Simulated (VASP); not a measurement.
Wanted: the native input for a VASP 6.6.1 run.

```yaml
Task: single point
Functional: PBEsol
Potentials_or_basis: VASP PAW PBE potentials, release 64 (Ga_d, Se)
Cutoff: 500 eV
k_mesh: 5 × 5 × 5
Occupations: gaussian, width 0.01 eV
Spin: no spin polarisation
Dipole_correction: no
Further_INCAR_settings: ALGO = Normal; EDIFF = 1e-06; NBANDS = 30
```

The structure of Ga3Se lies in POSCAR:

```
Ga3Se
1.0
    4.4324650000      0.0000000000      0.0000000000
    0.0000000000      4.4324650000      0.0000000000
    0.0000000000      0.0000000000      4.4324650000
Ga Se
3 1
Direct
    0.0000000000      0.5000000000      0.5000000000
    0.5000000000      0.0000000000      0.5000000000
    0.5000000000      0.5000000000      0.0000000000
    0.0000000000      0.0000000000      0.0000000000
```

One way to write it, as run:

INCAR

```
SYSTEM = Ga3Se
PREC = Accurate ; ENCUT = 500
EDIFF = 1E-6 ; ISMEAR = 0
SIGMA = 0.01 ; LREAL = .FALSE.
LASPH = .TRUE. ; NELM = 120
ALGO = Normal ; ISIF = 2
LWAVE = .FALSE. ; LCHARG = .TRUE.
GGA = PS ; LELF = .TRUE.
LVHAR = .TRUE. ; NBANDS = 30
GGA_COMPAT = .FALSE.
```

KPOINTS

```
regular mesh
0
G
  5 5 5
  0 0 0
```

Potentials or basis: VASP PAW PBE potentials, release 64 (Ga_d, Se).

Run with:

```sh
$ cat potpaw_PBE.64/Ga_d/POTCAR potpaw_PBE.64/Se/POTCAR > POTCAR
$ mpirun -np 1 vasp_std > vasp.out
```

It gave:

```
Pressure               : -3.5 GPa
Band gap on the k mesh : zero (an odd number of electrons rules out a gap without spin polarisation)
```

Caveat: the cell stands under tension; the PAW data sets were made with another functional, which shifts forces and pressure a little.

Wall time 15 s on 1 thread of Intel Xeon 8481C (shared host), peak memory 0.18 GiB.
